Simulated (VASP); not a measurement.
# ZnSe (F-43m) in VASP: a series of runs, part 2 of 2

VASP 6.6.1. The steps go on from the part before.

## Step 4: Single point, LDA, non-collinear spin, zero start, spin-orbit coupling

This run uses another cell than the first one, of 19.18 Å³/atom.

File INCAR:

```
SYSTEM = ZnSe
  ALGO = Normal
  EDIFF = 1E-6
  ENCUT = 500
  GGA_COMPAT = .False.
  ISIF = 2
  ISMEAR = 0
  LASPH = .True.
  LCHARG = .False.
  LORBIT = 11
  LORBMOM = .True.
  LREAL = .False.
  LSORBIT = .True.
  LWAVE = .False.
  MAGMOM = 0 0 0 0 0 0
  NBANDS = 30
  NELM = 200
  PREC = Accurate
  SIGMA = 0.01
```

File KPOINTS:

```
k-points
0
Gamma
  8 8 8
  0 0 0
```

File POSCAR:

```
ZnSe
1.0
    0.0000000000      2.6767884456      2.6767884456
    2.6767884456      0.0000000000      2.6767884456
    2.6767884456      2.6767884456      0.0000000000
Zn Se
1 1
Direct
    0.0000000000      0.0000000000      0.0000000000
    0.7500000000      0.7500000000      0.7500000000
```

Potentials or basis: VASP PAW LDA potentials, release 64 (Zn, Se).

Command:

```console
$ cat potpaw_LDA.64/Zn/POTCAR potpaw_LDA.64/Se/POTCAR > POTCAR
$ mpirun -np 1 vasp_ncl > vasp.out
```

OUTCAR:

```text
SYSTEM = ZnSe
   EDIFF = 1E-6
   ENCUT = 500
   ISIF = 2
   ISMEAR = 0
   LASPH = .True.
   LORBIT = 11
   LREAL = .False.
   LSORBIT = .True.
   NELM = 200
   PREC = Accurate

 ion  position               nearest neighbor table
   1  0.000  0.000  0.000-   2 2.32   2 2.32   2 2.32   2 2.32
   2  0.750  0.750  0.750-   1 2.32   1 2.32   1 2.32   1 2.32

  LATTYP: Found a face centered cubic cell.
 ALAT       =     5.3535768912

  Lattice vectors:

 A1 = (   0.0000000000,   2.6767884456,   2.6767884456)
 A2 = (   2.6767884456,   0.0000000000,   2.6767884456)
 A3 = (   2.6767884456,   2.6767884456,   0.0000000000)

Analysis of symmetry for initial positions (statically):
=====================================================================
 Subroutine PRICEL returns:
 Original cell was already a primitive cell.

 Routine SETGRP: Setting up the symmetry group for a
 face centered cubic supercell.

 Subroutine GETGRP returns: Found 24 space group operations
 (whereof 24 operations were pure point group operations)
 out of a pool of 48 trial point group operations.

The static configuration has the point symmetry T_d .

Analysis of symmetry for dynamics (positions and initial velocities):
=====================================================================
 Subroutine PRICEL returns:
 Original cell was already a primitive cell.

 Routine SETGRP: Setting up the symmetry group for a
 face centered cubic supercell.

 Subroutine GETGRP returns: Found 24 space group operations
 (whereof 24 operations were pure point group operations)
 out of a pool of 48 trial point group operations.

The dynamic configuration has the point symmetry T_d .

Analysis of structural, dynamic, and magnetic symmetry:
=====================================================================
 Subroutine PRICEL returns:
 Original cell was already a primitive cell.

 Routine SETGRP: Setting up the symmetry group for a
 face centered cubic supercell.

[... 1001 lines left out ...]
 # of ion     p       d       tot
 ----------------------------------------
  1         0.000  -0.000  -0.000
  2        -0.000  -0.000  -0.000
 ----------------------------------------
           -0.000  -0.000  -0.000

 orbital moment (z)

 # of ion     p       d       tot
 ----------------------------------------
  1         0.000   0.000   0.000
  2         0.000   0.000   0.000
 ----------------------------------------
            0.000   0.000   0.000

 Spin-Orbit-Coupling matrix elements

 Ion:    1  E_soc:     -0.0098315
 l=   1
     0.0000000    -0.0006321    -0.0006321
    -0.0006321     0.0000000    -0.0006321
    -0.0006321    -0.0006321     0.0000000
 l=   2
     0.0000000    -0.0002061     0.0000000    -0.0002061    -0.0008004
    -0.0002061     0.0000000    -0.0006003    -0.0002061    -0.0002001
     0.0000000    -0.0006003     0.0000000    -0.0006003     0.0000000
    -0.0002061    -0.0002061    -0.0006003     0.0000000    -0.0002001
    -0.0008004    -0.0002001     0.0000000    -0.0002001     0.0000000
 l=   3
     0.0000000     0.0000000     0.0000000     0.0000000     0.0000000     0.0000000     0.0000000
     0.0000000     0.0000000     0.0000000     0.0000000     0.0000000     0.0000000     0.0000000
     0.0000000     0.0000000     0.0000000     0.0000000     0.0000000     0.0000000     0.0000000
     0.0000000     0.0000000     0.0000000     0.0000000     0.0000000     0.0000000     0.0000000
     0.0000000     0.0000000     0.0000000     0.0000000     0.0000000     0.0000000     0.0000000
     0.0000000     0.0000000     0.0000000     0.0000000     0.0000000     0.0000000     0.0000000
     0.0000000     0.0000000     0.0000000     0.0000000     0.0000000     0.0000000     0.0000000

 Ion:    2  E_soc:     -0.0373886
 l=   1
     0.0000000    -0.0062197    -0.0062197
    -0.0062197     0.0000000    -0.0062197
    -0.0062197    -0.0062197     0.0000000
 l=   2
     0.0000000    -0.0000052     0.0000000    -0.0000052    -0.0000066
    -0.0000052     0.0000000    -0.0000050    -0.0000052    -0.0000017
     0.0000000    -0.0000050     0.0000000    -0.0000050     0.0000000
    -0.0000052    -0.0000052    -0.0000050     0.0000000    -0.0000017
    -0.0000066    -0.0000017     0.0000000    -0.0000017     0.0000000
 l=   3
     0.0000000     0.0000000     0.0000000     0.0000000     0.0000000     0.0000000     0.0000000
     0.0000000     0.0000000     0.0000000     0.0000000     0.0000000     0.0000000     0.0000000
     0.0000000     0.0000000     0.0000000     0.0000000     0.0000000     0.0000000     0.0000000
     0.0000000     0.0000000     0.0000000     0.0000000     0.0000000     0.0000000     0.0000000
     0.0000000     0.0000000     0.0000000     0.0000000     0.0000000     0.0000000     0.0000000
     0.0000000     0.0000000     0.0000000     0.0000000     0.0000000     0.0000000     0.0000000
     0.0000000     0.0000000     0.0000000     0.0000000     0.0000000     0.0000000     0.0000000

 total charge

# of ion       s       p       d       tot
------------------------------------------
    1        0.592   0.609   9.805  11.007
    2        1.436   2.521   0.050   4.007
--------------------------------------------------
tot          2.029   3.131   9.855  15.015

 magnetization (x)

# of ion       s       p       d       tot
------------------------------------------
    1        0.000   0.000  -0.000   0.000
    2       -0.000   0.000  -0.000  -0.000
--------------------------------------------------
tot          0.000   0.000  -0.000   0.000

 magnetization (y)

# of ion       s       p       d       tot
------------------------------------------
    1        0.000   0.000   0.000   0.000
    2       -0.000   0.000   0.000   0.000
--------------------------------------------------
tot         -0.000   0.000   0.000   0.000

 magnetization (z)

# of ion       s       p       d       tot
------------------------------------------
    1        0.000  -0.000   0.000   0.000
    2       -0.000   0.000  -0.000   0.000
--------------------------------------------------
tot          0.000  -0.000   0.000   0.000
```

stdout:

```text
POSCAR found type information on POSCAR ZnSe
 POSCAR found :  2 types and       2 ions
 scaLAPACK will be used
 LDA part: xc-table for (Slater(with rela. corr.)+CA(PZ))
 , standard interpolation
 POSCAR, INCAR and KPOINTS ok, starting setup
 FFT: planning ... GRIDC
 FFT: planning ... GRID_SOFT
 FFT: planning ... GRID
 WAVECAR not read
 entering main loop
```

It took 94 s on 1 thread of Intel Xeon 8481C, shared host; peak memory 0.24 GiB.

Results:

```
Free energy                                           : -7.2335 eV
Pressure                                              : 11.6 GPa
Net moment                                            : 0.00 μB per cell
Valence electrons inside the program's atomic spheres : Zn 11.01; Se 4.01
```

Moments on the atoms (μB; x, y, z):
```
Zn  0.00 0.00 0.00
Se  0.00 0.00 0.00
```

Caveat: the cell stands under pressure.

## Step 5: Relaxation of cell and atoms, LDA, target pressure 22 GPa, at which the enthalpy is minimised

This run uses another cell than the first one, of 19.18 Å³/atom.

File INCAR:

```
ALGO = Normal ; EDIFF = 1E-7
EDIFFG = -0.001 ; ENCUT = 500
GGA_COMPAT = False ; IBRION = 2
ISIF = 3 ; ISMEAR = 0
LASPH = True ; LCHARG = False
LREAL = False ; LWAVE = False
NELM = 120 ; NELMIN = 4
NSW = 80 ; PREC = Accurate
PSTRESS = 220.0 ; SIGMA = 0.01
```

File KPOINTS:

```
k-points
0
Gamma
  10 10 10
```

File POSCAR:

```
ZnSe
1.0
    0.0000000000      2.6768317321      2.6768317321
    2.6768317321      0.0000000000      2.6768317321
    2.6768317321      2.6768317321      0.0000000000
Zn Se
1 1
Direct
    0.0000000000      0.0000000000      0.0000000000
    0.7500000000      0.7500000000      0.7500000000
```

Command:

```console
$ cat potpaw_LDA.64/Zn/POTCAR potpaw_LDA.64/Se/POTCAR > POTCAR
$ mpirun -np 1 vasp_std > vasp.out
```

It took 59 s on 1 thread of Intel Xeon 8481C, shared host; peak memory 0.16 GiB.

Results (log left out):

* Free energy: -6.9298 eV
* Relaxed volume: 17.81 Å³/atom
* Relaxed cell: a = 3.693 Å, b = 3.693 Å, c = 3.693 Å, α = 60.00°, β = 60.00°, γ = 60.00°
* Space group after relaxing (to 0.1 Å): F-43m (No. 216)
* Energy change on relaxing (the run minimises the enthalpy): +140.6 meV/atom
* Ionic steps: 4
* Pressure after relaxing: 22.0 GPa
* Band gap on the k mesh: 2.16 eV

The path:
```tsv
step	energy change (eV)	largest force (eV/Å)	pressure (GPa)	volume (Å³)
1	0.0000	0.0000	11.57	38.36
2	1.0441	0.0000	44.55	31.84
3	0.2705	0.0000	21.59	35.70
4	0.2813	0.0000	22.00	35.63
```

Final structure:
```
CELL_PARAMETERS angstrom
0.00000 2.61162 2.61162
2.61162 0.00000 2.61162
2.61162 2.61162 0.00000
ATOMIC_POSITIONS crystal
Zn 0.00000 0.00000 0.00000
Se 0.75000 0.75000 0.75000
```

Levels at points of the mesh, in eV from the valence-band top:
```tsv
k point	band 6	band 7	band 8	band 9	band 10	band 11	band 12	band 13
(0.00, 0.00, 0.00)	-7.29	0.00	0.00	0.00	2.16	5.53	5.53	5.53
(0.50, 0.00, 0.00)	-7.17	-6.96	-1.30	-1.30	2.79	6.14	6.14	8.75
(0.50, 0.50, 0.00)	-7.01	-6.00	-3.24	-3.24	2.17	3.11	12.61	12.87
```

Caveat: the cell is relaxed towards a set pressure, so the run minimises the enthalpy, not the energy. Zero-point motion and thermal expansion aren't in these numbers.

## Step 6: Single point, LDA

This run uses another cell than the first one, of 19.18 Å³/atom.

File INCAR:

```
SYSTEM = ZnSe
ALGO     = Normal         ! electronic algorithm
EDIFF    = 1E-6           ! SCF threshold, eV
ENCUT    = 500            ! plane-wave cutoff, eV
GGA_COMPAT= .FALSE.      
ISIF     = 2              ! what is computed and relaxed
ISMEAR   = 0              ! smearing method
LASPH    = .TRUE.         ! aspherical terms in the spheres
LCHARG   = .TRUE.         ! write CHGCAR
LELF     = .TRUE.         ! ELF
LREAL    = .FALSE.        ! projectors in reciprocal space
LVHAR    = .TRUE.       
LWAVE    = .FALSE.        ! write WAVECAR
NBANDS   = 16             ! bands
NELM     = 120            ! most SCF steps
PREC     = Accurate       ! precision mode
SIGMA    = 0.01           ! smearing width, eV
```

File KPOINTS:

```
k-points
0
G
  8 8 8
  0 0 0
```

POSCAR is that of step 5.

Potentials or basis: VASP PAW LDA potentials, release 64 (Zn, Se).

Command:

```console
$ cat potpaw_LDA.64/Zn/POTCAR potpaw_LDA.64/Se/POTCAR > POTCAR
$ mpirun -np 1 vasp_std > vasp.out
```

It took 13 s on 1 thread of Intel Xeon 8481C, shared host; peak memory 0.15 GiB.

It converged, with:

```
Free energy            : -7.2101 eV
Pressure               : 11.6 GPa
Band gap on the k mesh : 1.81 eV
```

Levels at points of the mesh, in eV from the valence-band top:
| k point | band 7 | band 8 | band 9 | band 10 | band 11 | band 12 |
| --- | --- | --- | --- | --- | --- | --- |
| (0.00, 0.00, 0.00) | 0.00 | 0.00 | 0.00 | 1.81 | 5.60 | 5.60 |
| (0.50, 0.00, 0.00) | -6.49 | -1.16 | -1.16 | 2.67 | 6.21 | 6.21 |
| (0.50, 0.50, 0.00) | -5.62 | -2.89 | -2.89 | 2.38 | 3.22 | 11.92 |

Caveat: the cell stands under pressure.

## Step 7: Overview

| task | spin | cell | k mesh | gap on the mesh (eV) | pressure (GPa) |
| --- | --- | --- | --- | --- | --- |
| single point | off | a = 3.956 Å, angles 60.0°, 2 atoms | 8 × 8 × 8 | 1.23 | -0.6 |
| single point | off | a = 3.845 Å, angles 60.0°, 2 atoms | 10 × 10 × 10 | 1.60 | 6.5 |
| single point | non-collinear, zero start, SOC | a = 3.786 Å, angles 60.0°, 2 atoms | 8 × 8 × 8 | - | 11.6 |
| relaxation of cell and atoms | off | relaxed to 22 GPa from a = 3.786 Å, angles 60.0°, 2 atoms | 10 × 10 × 10 | 2.16 | 22.0 |
| single point | off | a = 3.786 Å, angles 60.0°, 2 atoms | 8 × 8 × 8 | 1.81 | 11.6 |

Alike in all rows: level LDA; potentials or basis VASP PAW LDA potentials, release 64 (Zn, Se); cutoff (eV) 500; smearing gaussian 0.01 eV.

Caveats: the cell stands under pressure (at least some runs); the cell is relaxed towards a set pressure, so the run minimises the enthalpy, not the energy (at least some runs).

Absolute energies hang on the potentials; compare differences alone.
